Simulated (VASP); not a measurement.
# Al2Cu (I4/mcm) in VASP: a series of runs

Al2Cu is run at these levels: PBE; tasks: single point.

Everything below comes from runs of VASP 6.6.1. Logs are shortened: lines on timing, memory, paths and dates and some standing lists are left out, and cuts for length are marked.

### 1 The cell of the first run

The structure is tetragonal, space group I4/mcm (No. 140). Conventional cell: a = 6.294 Å, b = 6.294 Å, c = 4.785 Å, α = 90.00°, β = 90.00°, γ = 90.00°. Within 3.5 Å of Al (site symmetry m2m) lie 4 Cu at 2.65 Å and 11 Al at 2.83 to 3.35 Å. Within 3.2 Å of Cu (site symmetry 422) lie 2 Cu at 2.39 Å and 8 Al at 2.65 Å.

### 2 Single point, PBE

Contents of INCAR:

```
SYSTEM = Al2Cu
ALGO = Fast
EDIFF = 1E-6
ENCUT = 520
GGA = PE
ISIF = 2
ISMEAR = 0
LASPH = .True.
LCHARG = .False.
LREAL = .False.
LWAVE = .False.
NBANDS = 26
NELM = 100
PREC = Accurate
SIGMA = 0.15
```

Contents of KPOINTS:

```
k-points
0
Gamma
  10 10 10
  0 0 0
```

Contents of POSCAR:

```
Al2Cu
1.0
   -3.1472000000      3.1472000000      2.3924500000
    3.1472000000     -3.1472000000      2.3924500000
    3.1472000000      3.1472000000     -2.3924500000
Al Cu
4 2
Direct
    0.1587211657      0.6587211657      0.8174423314
    0.6587211657      0.8412788343      0.5000000000
    0.8412788343      0.3412788343      0.1825576686
    0.3412788343      0.1587211657      0.5000000000
    0.7500000000      0.7500000000      0.0000000000
    0.2500000000      0.2500000000      0.0000000000
```

Potentials or basis: VASP PAW PBE potentials, release 64 (Al, Cu).

Launch:

```sh
$ cat potpaw_PBE.64/Al/POTCAR potpaw_PBE.64/Cu/POTCAR > POTCAR
$ mpirun -np 1 vasp_std > vasp.out
```

OUTCAR:

```text
SYSTEM = Al2Cu
   EDIFF = 1E-6
   ENCUT = 520
   GGA = PE
   ISIF = 2
   ISMEAR = 0
   LASPH = .True.
   LREAL = .False.
   NELM = 100
   PREC = Accurate

 ion  position               nearest neighbor table
   1  0.159  0.659  0.817-   5 2.65   6 2.65   5 2.65   6 2.65   3 2.83   3 2.89   3 2.89   4 3.12
                             2 3.12   2 3.12   4 3.12   4 3.35   2 3.35   2 3.35   4 3.35
   2  0.659  0.841  0.500-   6 2.65   5 2.65   5 2.65   6 2.65   4 2.83   4 2.89   4 2.89   3 3.12
                             1 3.12   1 3.12   3 3.12   1 3.35   3 3.35   1 3.35   3 3.35
   3  0.841  0.341  0.183-   5 2.65   6 2.65   5 2.65   6 2.65   1 2.83   1 2.89   1 2.89   2 3.12
                             4 3.12   4 3.12   2 3.12   2 3.35   4 3.35   4 3.35   2 3.35
   4  0.341  0.159  0.500-   5 2.65   6 2.65   6 2.65   5 2.65   2 2.83   2 2.89   2 2.89   1 3.12
                             1 3.12   3 3.12   3 3.12   1 3.35   3 3.35   3 3.35   1 3.35
   5  0.750  0.750  0.000-   6 2.39   6 2.39   2 2.65   4 2.65   2 2.65   4 2.65   1 2.65   3 2.65
                             3 2.65   1 2.65
   6  0.250  0.250  0.000-   5 2.39   5 2.39   4 2.65   3 2.65   4 2.65   1 2.65   2 2.65   2 2.65
                             1 2.65   3 2.65

  LATTYP: Found a body centered tetragonal cell.
 ALAT       =     6.2944000000
 C/A-ratio  =     0.7601836553

  Lattice vectors:

 A1 = (  -3.1472000000,   3.1472000000,   2.3924500000)
 A2 = (   3.1472000000,  -3.1472000000,   2.3924500000)
 A3 = (   3.1472000000,   3.1472000000,  -2.3924500000)

Analysis of symmetry for initial positions (statically):
=====================================================================
 Subroutine PRICEL returns:
 Original cell was already a primitive cell.

 Routine SETGRP: Setting up the symmetry group for a
 body centered tetragonal supercell.

 Subroutine GETGRP returns: Found 16 space group operations
 (whereof  8 operations were pure point group operations)
 out of a pool of 16 trial point group operations.

The static configuration has the point symmetry C_4h.
 The point group associated with its full space group is D_4h.

Analysis of symmetry for dynamics (positions and initial velocities):
=====================================================================
 Subroutine PRICEL returns:
 Original cell was already a primitive cell.

 Routine SETGRP: Setting up the symmetry group for a
 body centered tetragonal supercell.

 Subroutine GETGRP returns: Found 16 space group operations
 (whereof  8 operations were pure point group operations)
 out of a pool of 16 trial point group operations.

The dynamic configuration has the point symmetry C_4h.
 The point group associated with its full space group is D_4h.

 Subroutine INISYM returns: Found 16 space group operations
 (whereof  8 operations are pure point group operations),
 and found     1 'primitive' translations

----------------------------------------------------------------------------------------

                                     Primitive cell

  volume of cell :      94.7876

  direct lattice vectors                    reciprocal lattice vectors
    -3.147200000  3.147200000  2.392450000     0.000000000  0.158871378  0.208990784
     3.147200000 -3.147200000  2.392450000     0.158871378  0.000000000  0.208990784
     3.147200000  3.147200000 -2.392450000     0.158871378  0.158871378  0.000000000

  length of vectors
     5.053073588  5.053073588  5.053073588     0.262520975  0.262520975  0.224678057

  position of ions in fractional coordinates (direct lattice)
     0.158721166  0.658721166  0.817442331
     0.658721166  0.841278834  0.500000000
     0.841278834  0.341278834  0.182557669
     0.341278834  0.158721166  0.500000000
     0.750000000  0.750000000  0.000000000
     0.250000000  0.250000000  0.000000000

  ion indices of the primitive-cell ions
   primitive index   ion index
                 1           1
                 2           2
                 3           3
                 4           4
                 5           5
                 6           6

----------------------------------------------------------------------------------------

 KPOINTS: k-points

Automatic generation of k-mesh.
 Grid dimensions read from file:
 generate k-points for:   10   10   10

 Generating k-lattice:

  Cartesian coordinates                     Fractional coordinates (reciprocal lattice)
     0.000000000  0.015887138  0.020899078     0.100000000  0.000000000  0.000000000
     0.015887138  0.000000000  0.020899078     0.000000000  0.100000000  0.000000000
     0.015887138  0.015887138  0.000000000     0.000000000  0.000000000  0.100000000

  Length of vectors
     0.026252097  0.026252097  0.022467806

  Shift w.r.t. Gamma in fractional coordinates (k-lattice)
     0.000000000  0.000000000  0.000000000

 Subroutine IBZKPT returns following result:
 ===========================================

 Found    102 irreducible k-points:

 Following reciprocal coordinates:
            Coordinates               Weight
  0.000000  0.000000  0.000000      1.000000
  0.100000  0.000000 -0.000000      8.000000
  0.200000  0.000000 -0.000000      8.000000
  0.300000 -0.000000  0.000000      8.000000
  0.400000  0.000000 -0.000000      8.000000
  0.500000 -0.000000  0.000000      4.000000
[... 16 lines left out ...]
  0.300000  0.300000  0.000000      8.000000
  0.400000  0.300000 -0.000000     16.000000
 [... further k-points ...]
   k-points           NKPTS =    102   k-points in BZ     NKDIM =    102   number of bands    NBANDS=     26
   number of dos      NEDOS =    301   number of ions     NIONS =      6
   total plane-waves  NPLWV =  64000
   dimension x,y,z NGX =    40 NGY =   40 NGZ =   40
   dimension x,y,z NGXF=    80 NGYF=   80 NGZF=   80
   ions per type =               4   2
   NGX,Y,Z   is equivalent  to a cutoff of  13.16, 13.16, 13.16 a.u.
   NGXF,Y,Z  is equivalent  to a cutoff of  26.32, 26.32, 26.32 a.u.
 SYSTEM =  Al2Cu
   PREC   = accura    normal or accurate (medium, high low for compatibility)
   ISTART =      0    job   : 0-new  1-cont  2-samecut
   ICHARG =      2    charge: 1-file 2-atom 10-const
   ISPIN  =      1    spin polarized calculation?
   LNONCOLLINEAR =      F non collinear calculations
   LSORBIT =      F    spin-orbit coupling
   LASPH  =      T    aspherical Exc in radial PAW
   ENCUT  =  520.0 eV  38.22 Ry    6.18 a.u.   9.40  9.40  9.40*2*pi/ulx,y,z
   NELM   =    100;   NELMIN=  2; NELMDL= -5     # of ELM steps
   EDIFF  = 0.1E-05   stopping-criterion for ELM
   LREAL  =      F    real-space projection
   EDIFFG = 0.1E-04   stopping-criterion for IOM
   NSW    =      0    number of steps for IOM
   IBRION =     -1    ionic relax: 0-MD 1-quasi-New 2-CG
   NFREE  =      0    steps in history (QN), initial steepest desc. (CG)
   ISIF   =      2    stress and relaxation
   ISYM   =      2    0-nonsym 1-usesym 2-fastsym
   POTIM  = 0.5000    time-step for ionic-motion
   TEBEG  =    0.0;   TEEND  =   0.0 temperature during run
   PSTRESS=    0.0 pullay stress
   NELECT =      34.0000    total number of electrons
   NUPDOWN=      -1.0000    fix difference up-down
   EMIN   =  10.00;   EMAX   =-10.00  energy-range for DOS
   EFERMI =   0.00;   METHOD = LEGACY
   ISMEAR =     0;   SIGMA  =   0.15  broadening in eV -4-tet -1-fermi 0-gaus
   EFERMI_NEDOS =   21; number of points for ismear=-14 and -15
   IALGO  =     68    algorithm
   IMIX   =      4    mixing-type and parameters
     AMIX     =   0.40;   BMIX     =  1.00
     AMIX_MAG =   1.60;   BMIX_MAG =  1.00
  volume/ion in A,a.u.               =      15.80       106.61
  Fermi-wavevector in a.u.,A,eV,Ry     =   1.163190  2.198110 18.408829  1.353011
  Thomas-Fermi vector in A             =   2.299742
   LORBIT       =      0    0 simple, 1 ext, 2 COOP (PROOUT), +10 PAW based schemes
   GGA     = PE    functional components
   LHFCALC =     F    Hartree Fock is set to
   AEXX    =    0.0000 exact exchange contribution
   IVDW    =     0    specifies the selected vdW correction
   LEPSILON=     F    determine dielectric tensor
   LRPA    =     F    only Hartree local field effects (RPA)
 non-spin polarized calculation
 RMM-DIIS sequential band-by-band and
 Gauss-broadening in eV      SIGMA  =   0.15
  energy-cutoff  :      520.00
  volume of cell :       94.79
 maximum number of plane-waves:      2589
 NGX is ok and might be reduce to    40

 number of electron      33.9999982 magnetization

 Free energy of the ion-electron system (eV)
  ---------------------------------------------------
  ext. energy  EPLUGINS =         0.00000000
  ---------------------------------------------------
  free energy    TOTEN  =       -23.22970446 eV

  energy without entropy =      -23.20622200  energy(sigma->0) =      -23.21796323

 E-fermi :   7.4219     XC(G=0): -10.6132

 val. band max:        7.4200966423   @ k =  -0.3000   0.3000   0.2000
 cond. band min:       7.4235530458   @ k =   0.2000   0.2000   0.2000
 fundamental gap:      0.0034564035
 Fermi energy:         7.4218626848

 k-point     1 :       0.0000    0.0000    0.0000
  band No.  band energies     occupation
      1      -2.9936      2.00000
      2       2.2080      2.00000
      3       2.4041      2.00000
      4       2.5481      2.00000
      5       2.5481      2.00000
      6       3.3641      2.00000
[... 18 lines left out ...]
     25      11.8474      0.00000
     26      12.5055      0.00000

 k-point     2 :       0.1000    0.0000   -0.0000
  band No.  band energies     occupation
      1      -2.8898      2.00000
      2       2.1930      2.00000
      3       2.4293      2.00000
      4       2.5275      2.00000
      5       2.5417      2.00000
      6       3.3438      2.00000
[... 18 lines left out ...]
     25      11.9629      0.00000
[... 608 lines left out ...]
     25      13.6127      0.00000
     26      14.8414      0.00000

 k-point    24 :       0.4000    0.3000   -0.0000
  band No.  band energies     occupation
      1      -0.7468      2.00000
      2      -0.0366      2.00000
      3       0.9568      2.00000
      4       2.4199      2.00000
      5       2.8120      2.00000
      6       3.0220      2.00000
[... 18 lines left out ...]
     25      13.5269      0.00000
     26      13.8787      0.00000

 [... further k-points ...]

------------------------ aborting loop because EDIFF is reached ----------------------------------------

  FORCE on cell =-STRESS in cart. coord.  units (eV):
  Direction    XX          YY          ZZ          XY          YZ          ZX
  --------------------------------------------------------------------------------------
  -------------------------------------------------------------------------------------
  Total       -4.2562029     -4.2562029      0.1436504      0.0000000      0.0000000      0.0000000
  in kB      -71.9418105    -71.9418105      2.4280964      0.0000000      0.0000000      0.0000000
  external PRESSURE =     -47.1518416 kB  Pullay stress =       0.0000000 kB

 VOLUME and BASIS-vectors are now :
 -----------------------------------------------------------------------------
  energy-cutoff  :      520.00
  volume of cell :       94.79
      direct lattice vectors                 reciprocal lattice vectors
    -3.147200000  3.147200000  2.392450000     0.000000000  0.158871378  0.208990784
     3.147200000 -3.147200000  2.392450000     0.158871378  0.000000000  0.208990784
     3.147200000  3.147200000 -2.392450000     0.158871378  0.158871378  0.000000000

 POSITION                                       TOTAL-FORCE (eV/Angst)
 -----------------------------------------------------------------------------------
      4.14625      0.99905      0.00000        -0.074991     -0.074991      0.000000
      2.14815      0.99905      2.39245         0.074991     -0.074991      0.000000
     -0.99905      2.14815      2.39245         0.074991      0.074991     -0.000000
      0.99905      2.14815      0.00000        -0.074991      0.074991      0.000000
      0.00000      0.00000      3.58868         0.000000      0.000000      0.000000
      0.00000      0.00000      1.19623         0.000000      0.000000      0.000000
 -----------------------------------------------------------------------------------
    total drift:                               -0.000000     -0.000000      0.000000

  FREE ENERGIE OF THE ION-ELECTRON SYSTEM (eV)
  ---------------------------------------------------
  free  energy   TOTEN  =       -23.2297044637 eV

  energy  without entropy=      -23.2062219985  energy(sigma->0) =      -23.21796323
```

Wall time 8.1 min (1 thread of AMD EPYC 7R43 (Zen 3), shared host); peak memory 0.35 GiB.

Results:

- Free energy: -23.2297 eV
- Pressure: -4.7 GPa
- Largest force: 0.106 eV/Å
- Band gap on the k mesh: zero (bands 17 and 18 overlap by 4.59 eV)

Forces on the atoms (eV/Å):
```
Al  -0.075 -0.075  0.000
Al   0.075 -0.075  0.000
Al   0.075  0.075  0.000
Al  -0.075  0.075  0.000
Cu   0.000  0.000  0.000
Cu   0.000  0.000  0.000
```

Caveat: the stress differs along the axes, from -7 to 0 GPa.

### 3 Single point, PBE

Contents of INCAR:

```
PREC = Accurate
ENCUT = 520
EDIFF = 1E-6
ISMEAR = 0
SIGMA = 0.15
LREAL = F
LASPH = T
NELM = 80
ALGO = Fast
ISIF = 2
LWAVE = F
LCHARG = T
GGA = PE
LELF = T
LVHAR = T
NBANDS = 26
```

Contents of KPOINTS:

```
Automatic mesh
0
Gamma
  10 10 10
```

POSCAR: that of step 2 with these lines changed.

```diff
@@ -2,5 +2,5 @@
 1.0
-   -3.1472000000      3.1472000000      2.3924500000
-    3.1472000000     -3.1472000000      2.3924500000
-    3.1472000000      3.1472000000     -2.3924500000
+   -3.0867000000      3.0867000000      2.4901000000
+    3.0867000000     -3.0867000000      2.4901000000
+    3.0867000000      3.0867000000     -2.4901000000
 Al Cu
```

Potentials or basis: VASP PAW PBE potentials, release 64 (Al, Cu).

Launch:

```sh
$ cat potpaw_PBE.64/Al/POTCAR potpaw_PBE.64/Cu/POTCAR > POTCAR
$ mpirun -np 1 vasp_std > vasp.out
```

OUTCAR:

```text
PREC = Accurate
   ENCUT = 520
   EDIFF = 1E-6
   ISMEAR = 0
   LREAL = F
   LASPH = T
   NELM = 80
   ISIF = 2
   GGA = PE

 ion  position               nearest neighbor table
   1  0.159  0.659  0.817-   5 2.64   6 2.64   5 2.64   6 2.64   3 2.77   3 2.96   3 2.96   4 3.17
                             2 3.17   2 3.17   4 3.17   4 3.29   2 3.29   2 3.29   4 3.29
   2  0.659  0.841  0.500-   6 2.64   5 2.64   5 2.64   6 2.64   4 2.77   4 2.96   4 2.96   3 3.17
                             1 3.17   1 3.17   3 3.17   1 3.29   3 3.29   1 3.29   3 3.29
   3  0.841  0.341  0.183-   5 2.64   6 2.64   5 2.64   6 2.64   1 2.77   1 2.96   1 2.96   2 3.17
                             4 3.17   4 3.17   2 3.17   2 3.29   4 3.29   4 3.29   2 3.29
   4  0.341  0.159  0.500-   5 2.64   6 2.64   6 2.64   5 2.64   2 2.77   2 2.96   2 2.96   1 3.17
                             1 3.17   3 3.17   3 3.17   1 3.29   3 3.29   3 3.29   1 3.29
   5  0.750  0.750  0.000-   6 2.49   6 2.49   1 2.64   2 2.64   3 2.64   4 2.64   2 2.64   4 2.64
                             1 2.64   3 2.64
   6  0.250  0.250  0.000-   5 2.49   5 2.49   1 2.64   3 2.64   4 2.64   3 2.64   4 2.64   1 2.64
                             2 2.64   2 2.64

  LATTYP: Found a body centered tetragonal cell.
 ALAT       =     6.1734000000
 C/A-ratio  =     0.8067191499

  Lattice vectors:

[... 199 lines left out ...]
      1      -2.9978      2.00000
      2       2.2967      2.00000
      3       2.5230      2.00000
      4       2.5230      2.00000
      5       2.5696      2.00000
      6       3.3793      2.00000
[... 685 lines left out ...]
     25      14.0478      0.00000
     26      14.0769      0.00000

 [... further k-points ...]

------------------------ aborting loop because EDIFF is reached ----------------------------------------

  FORCE on cell =-STRESS in cart. coord.  units (eV):
  Direction    XX          YY          ZZ          XY          YZ          ZX
  --------------------------------------------------------------------------------------
  -------------------------------------------------------------------------------------
  Total       -2.9822262     -2.9822262     -2.9751483      0.0000000      0.0000000      0.0000000
  in kB      -50.3483842    -50.3483842    -50.2288904      0.0000000      0.0000000      0.0000000
  external PRESSURE =     -50.3085529 kB  Pullay stress =       0.0000000 kB

 VOLUME and BASIS-vectors are now :
 -----------------------------------------------------------------------------
  energy-cutoff  :      520.00
  volume of cell :       94.90
      direct lattice vectors                 reciprocal lattice vectors
    -3.086700000  3.086700000  2.490100000     0.000000000  0.161985292  0.200795149
     3.086700000 -3.086700000  2.490100000     0.161985292  0.000000000  0.200795149
     3.086700000  3.086700000 -2.490100000     0.161985292  0.161985292  0.000000000

 POSITION                                       TOTAL-FORCE (eV/Angst)
 -----------------------------------------------------------------------------------
      4.06655      0.97985      0.00000         0.014720      0.014720     -0.000000
      2.10685      0.97985      2.49010        -0.014720      0.014720      0.000000
     -0.97985      2.10685      2.49010        -0.014720     -0.014720      0.000000
      0.97985      2.10685      0.00000         0.014720     -0.014720      0.000000
      0.00000      0.00000      3.73515        -0.000000      0.000000     -0.000000
      0.00000      0.00000      1.24505        -0.000000      0.000000     -0.000000
 -----------------------------------------------------------------------------------
    total drift:                               -0.000000     -0.000000      0.000000

  FREE ENERGIE OF THE ION-ELECTRON SYSTEM (eV)
  ---------------------------------------------------
  free  energy   TOTEN  =       -23.3095287226 eV

  energy  without entropy=      -23.2866624256  energy(sigma->0) =      -23.29809557
```

OSZICAR:

```text
N       E                     dE             d eps       ncg     rms          rms(c)
DAV:   1     0.181719994555E+03    0.18172E+03   -0.13558E+04  5304   0.143E+03
DAV:   2    -0.163782551730E+02   -0.19810E+03   -0.18600E+03  5310   0.281E+02
DAV:   3    -0.273836930537E+02   -0.11005E+02   -0.10325E+02  6906   0.864E+01
DAV:   4    -0.277161178066E+02   -0.33242E+00   -0.33082E+00  7828   0.127E+01
DAV:   5    -0.277228391099E+02   -0.67213E-02   -0.67201E-02  7696   0.176E+00    0.211E+01
RMM:   6    -0.336934720384E+02   -0.59706E+01   -0.10175E+02  6457   0.132E+02    0.191E+01
RMM:   7    -0.237194835345E+02    0.99740E+01   -0.31371E+01  5583   0.778E+01    0.360E+00
RMM:   8    -0.233790985442E+02    0.34038E+00   -0.19404E+00  5746   0.189E+01    0.127E+00
RMM:   9    -0.233145916479E+02    0.64507E-01   -0.52817E-01  5890   0.305E+00    0.428E-01
RMM:  10    -0.233161281069E+02   -0.15365E-02   -0.51692E-02  6496   0.208E+00    0.374E-01
RMM:  11    -0.233098281173E+02    0.63000E-02   -0.10912E-02  6460   0.823E-01    0.183E-01
RMM:  12    -0.233097886792E+02    0.39438E-04   -0.52608E-03  6529   0.828E-01    0.119E-01
RMM:  13    -0.233095365009E+02    0.25218E-03   -0.14679E-03  6653   0.368E-01    0.604E-02
RMM:  14    -0.233095146396E+02    0.21861E-04   -0.46583E-04  7050   0.219E-01    0.166E-02
RMM:  15    -0.233095271905E+02   -0.12551E-04   -0.22252E-04  7881   0.973E-02    0.407E-03
RMM:  16    -0.233095366265E+02   -0.94360E-05   -0.21147E-05  6502   0.533E-02    0.199E-02
RMM:  17    -0.233095280465E+02    0.85801E-05   -0.16857E-05  6178   0.505E-02    0.153E-03
RMM:  18    -0.233095287226E+02   -0.67612E-06   -0.56330E-06  5955   0.157E-02
   1 F= -.23309529E+02 E0= -.23298096E+02  d E =-.228663E-01
```

stdout:

```text
POSCAR found type information on POSCAR AlCu
 POSCAR found :  2 types and       6 ions
 scaLAPACK will be used
 LDA part: xc-table for (Slater+PW92), standard interpolation
 POSCAR, INCAR and KPOINTS ok, starting setup
 FFT: planning ... GRIDC
 FFT: planning ... GRID_SOFT
 FFT: planning ... GRID
 WAVECAR not read
 entering main loop
```

It took 11 min on 1 thread of AMD EPYC 7R43 (Zen 3), shared host; peak memory 0.35 GiB.

What came out:

| Item | Value |
| --- | --- |
| Free energy | -23.3095 eV |
| Pressure | -5.0 GPa |
| Largest force | 0.021 eV/Å |
| Band gap on the k mesh | zero (bands 17 and 18 overlap by 4.15 eV) |

Forces in eV/Å, atoms in the order of the input:
```
Al   0.015  0.015  0.000
Al  -0.015  0.015  0.000
Al  -0.015 -0.015  0.000
Al   0.015 -0.015  0.000
Cu   0.000  0.000  0.000
Cu   0.000  0.000  0.000
```

Caveat: the cell stands under tension.

(Part 1 of 2 ends here.)

The gap in the log of VASP goes by the Fermi energy; the results here count the filled bands.